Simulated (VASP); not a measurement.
# PtS2 in VASP: notebook, part 2 of 2

VASP 6.6.1. The steps go on from the part before.

### Step 3. Relaxation of the atoms, PBE+D3(BJ)

This run uses another cell than the first one.

INCAR reads:

```
SYSTEM = PtS2
PREC = Accurate
ENCUT = 520
EDIFF = 1E-6
ISMEAR = 0
SIGMA = 0.05
LREAL = .FALSE.
LASPH = .TRUE.
NELM = 80
ALGO = Normal
ISIF = 2
LWAVE = .FALSE.
LCHARG = .FALSE.
LDIPOL = .TRUE.
IDIPOL = 3
DIPOL = 0.5 0.5 0.500
GGA = PE
IVDW = 12
IBRION = 2
NSW = 60
EDIFFG = -0.04
```

KPOINTS reads:

```
Automatic mesh
0
G
  9 9 1
  0 0 0
```

POSCAR reads:

```
PtS2
1.0
    3.5419787294      0.0000000000      0.0000000000
   -1.7709893647      3.0674435593      0.0000000000
    0.0000000000      0.0000000000     20.4832324857
S Pt
2 1
Direct
    0.6666666667      0.3333333333      0.4393837743
    0.3333333333      0.6666666667      0.5606162257
    0.0000000000      0.0000000000      0.5000000251
```

Potentials or basis: VASP PAW PBE potentials, release 64 (S, Pt).

Run with:

```
cat potpaw_PBE.64/S/POTCAR potpaw_PBE.64/Pt/POTCAR > POTCAR
mpirun -np 1 vasp_std > vasp.out
```

Wall time 43 s (1 thread of Intel Xeon 6975P-C (Granite Rapids), shared host); peak memory 0.38 GiB.

It converged, with:

* Free energy: -16.2813 eV
* Energy gained by relaxing: 0.0 meV/atom
* Ionic steps: 2
* Largest force after relaxing: 0.015 eV/Å
* Band gap on the k mesh: 1.84 eV (least direct gap 1.92 eV)
* Dispersion energy per atom: -0.276 eV

Forces in eV/Å, atoms in the order of the input:
```
S    0.000  0.000  0.015
S    0.000  0.000 -0.015
Pt   0.000  0.000  0.000
```

Step by step:
```csv
step,energy change (eV),largest force (eV/Å),pressure (GPa)
1,0.0000,0.0403,-0.13
2,-0.0001,0.0151,-0.09
```

Final structure:
```
S Pt
1.0
     3.54198    0.00000    0.00000
    -1.77099    3.06744    0.00000
     0.00000    0.00000   20.48323
S Pt
2 1
Direct
  0.66667 0.33333 0.43948
  0.33333 0.66667 0.56052
  0.00000 0.00000 0.50000
```

Levels at points of the mesh, in eV from the valence-band top:
```tsv
k point	band 7	band 8	band 9	band 10	band 11	band 12	band 13	band 14	band 15
(0.00, 0.00, 0.00)	-2.85	-0.80	-0.67	-0.21	-0.21	3.28	3.28	5.46	5.84
```

Caveat: spin-orbit coupling is left out, which moves the levels of the heavy elements.

### Step 4. Single point, PBE+D3(BJ)

This run uses another cell than the first one.

INCAR reads:

```
PREC = Accurate ; ENCUT = 520
EDIFF = 1E-6 ; ISMEAR = 0
SIGMA = 0.05 ; LREAL = False
LASPH = True ; NELM = 60
ALGO = Normal ; ISIF = 2
LWAVE = False ; LCHARG = False
LDIPOL = True ; IDIPOL = 3
DIPOL = 0.5 0.5 0.500 ; GGA = PE
IVDW = 12 ; NBANDS = 18
```

KPOINTS reads:

```
regular mesh
0
Gamma
  36 36 1
```

POSCAR is that of step 3.

Potentials or basis: VASP PAW PBE potentials, release 64 (S, Pt).

Run with:

```
cat potpaw_PBE.64/S/POTCAR potpaw_PBE.64/Pt/POTCAR > POTCAR
mpirun -np 1 vasp_std > vasp.out
```

OUTCAR:

```text
PREC = Accurate
   ENCUT = 520
   EDIFF = 1E-6
   ISMEAR = 0
   LREAL = False
   LASPH = True
   NELM = 60
   ISIF = 2
   GGA = PE
   IVDW = 12
 IVDW          = 12

 ion  position               nearest neighbor table
   1  0.667  0.333  0.439-   3 2.39   3 2.39   3 2.39
   2  0.333  0.667  0.561-   3 2.39   3 2.39   3 2.39
   3  0.000  0.000  0.500-   2 2.39   2 2.39   2 2.39   1 2.39   1 2.39   1 2.39

  LATTYP: Found a hexagonal cell.
 ALAT       =     3.5419787294
 C/A-ratio  =     5.7829913872

  Lattice vectors:

 A1 = (   3.5419787294,   0.0000000000,   0.0000000000)
[... 705 lines left out ...]
  --------------------------------------------------------------------------------------
  -------------------------------------------------------------------------------------
  Total      -0.18278    -0.18278    -0.11223     0.00000     0.00000     0.00000
  in kB      -1.31591    -1.31591    -0.80797     0.00000     0.00000     0.00000
  external pressure =       -1.15 kB  Pullay stress =        0.00 kB

 VOLUME and BASIS-vectors are now :
 -----------------------------------------------------------------------------
  energy-cutoff  :      520.00
  volume of cell :      222.55
      direct lattice vectors                 reciprocal lattice vectors
     3.541978729  0.000000000  0.000000000     0.282328065  0.163002184  0.000000000
    -1.770989365  3.067443559  0.000000000     0.000000000  0.326004368  0.000000000
     0.000000000  0.000000000 20.483232486     0.000000000  0.000000000  0.048820419

 POSITION                                       TOTAL-FORCE (eV/Angst)
 -----------------------------------------------------------------------------------
      1.77099      1.02248      9.00000         0.000000      0.000000      0.040725
     -0.00000      2.04496     11.48323         0.000000      0.000000     -0.040725
      0.00000      0.00000     10.24162        -0.000000      0.000000      0.000000
 -----------------------------------------------------------------------------------
    total drift:                               -0.000000      0.000000     -0.000426

  FREE ENERGIE OF THE ION-ELECTRON SYSTEM (eV)
  ---------------------------------------------------
  free  energy   TOTEN  =       -16.2813816753 eV

  energy  without entropy=      -16.2813816753  energy(sigma->0) =      -16.28138168

 vacuum level on the upper side and lower side of the slab         2.718         2.718
```

OSZICAR:

```text
N       E                     dE             d eps       ncg     rms          rms(c)
DAV:   1     0.162976851097E+03    0.16298E+03   -0.77808E+03  4572   0.913E+02
DAV:   2     0.121079265667E+00   -0.16286E+03   -0.15328E+03  6484   0.173E+02
DAV:   3    -0.164803258920E+02   -0.16601E+02   -0.16410E+02  5668   0.657E+01
DAV:   4    -0.168218621454E+02   -0.34154E+00   -0.34100E+00  6288   0.108E+01
DAV:   5    -0.168284910721E+02   -0.66289E-02   -0.66276E-02  6460   0.146E+00    0.176E+01
DAV:   6    -0.156969344746E+02    0.11316E+01   -0.72043E+00  4944   0.241E+01    0.113E+01
DAV:   7    -0.155166888543E+02    0.18025E+00   -0.19347E+00  4832   0.134E+01    0.462E+00
DAV:   8    -0.154578154477E+02    0.58873E-01   -0.13564E-01  5770   0.350E+00    0.966E-01
DAV:   9    -0.154528116139E+02    0.50038E-02   -0.30320E-02  5586   0.145E+00    0.261E-01
DAV:  10    -0.154530457268E+02   -0.23411E-03   -0.20693E-03  6130   0.309E-01    0.274E-01
DAV:  11    -0.154530846362E+02   -0.38909E-04   -0.16847E-04  5578   0.109E-01    0.248E-01
DAV:  12    -0.154559582877E+02   -0.28737E-02   -0.92101E-03  5376   0.448E-01    0.126E+00
DAV:  13    -0.154534907921E+02    0.24675E-02   -0.45400E-03  5340   0.328E-01    0.429E-01
DAV:  14    -0.154534507887E+02    0.40003E-04   -0.13898E-04  6268   0.674E-02    0.372E-01
DAV:  15    -0.154532817167E+02    0.16907E-03   -0.25232E-04  5534   0.795E-02    0.167E-01
DAV:  16    -0.154532549941E+02    0.26723E-04   -0.69170E-05  5934   0.392E-02    0.657E-02
DAV:  17    -0.154532540256E+02    0.96853E-06   -0.91492E-06  5864   0.151E-02
   1 F= -.16281382E+02 E0= -.16281382E+02  d E =-.110063E-10
```

Run time: 4.7 min. Hardware: 1 thread of Intel Xeon 6975P-C (Granite Rapids), shared host; peak memory 0.69 GiB.

What came out:

| Item | Value |
| --- | --- |
| Free energy | -16.2814 eV |
| Largest force | 0.041 eV/Å |
| Band gap on the k mesh | 1.82 eV (least direct gap 1.92 eV) |
| Dispersion energy per atom | -0.276 eV |

Forces in eV/Å, atoms in the order of the input:
```
S    0.000  0.000  0.041
S    0.000  0.000 -0.041
Pt   0.000  0.000  0.000
```

Caveat: spin-orbit coupling is left out, which moves the levels of the heavy elements.

### Step 5. The runs side by side

| task | cell | k mesh | gap on the mesh (eV) | largest force (eV/Å) |
| --- | --- | --- | --- | --- |
| single point | a = 3.543, b = 3.543, c = 20.519 Å, angles 90.0, 90.0, 120.0°, 3 atoms, atomic positions A | 12 × 12 × 1 | 1.81 | 0.28 |
| relaxation of the atoms | atoms relaxed from a = 3.542, b = 3.542, c = 20.483 Å, angles 90.0, 90.0, 120.0°, 3 atoms, atomic positions B | 9 × 9 × 1 | 1.84 | 0.02 |
| single point | a = 3.542, b = 3.542, c = 20.483 Å, angles 90.0, 90.0, 120.0°, 3 atoms, atomic positions B | 36 × 36 × 1 | 1.82 | 0.04 |

Alike in all rows: level PBE+D3(BJ); potentials or basis VASP PAW PBE potentials, release 64 (S, Pt); no spin polarisation; cutoff (eV) 520; smearing gaussian 0.05 eV.

Caveats: spin-orbit coupling is left out, which moves the levels of the heavy elements.

Absolute energies hang on the potentials; compare differences alone.
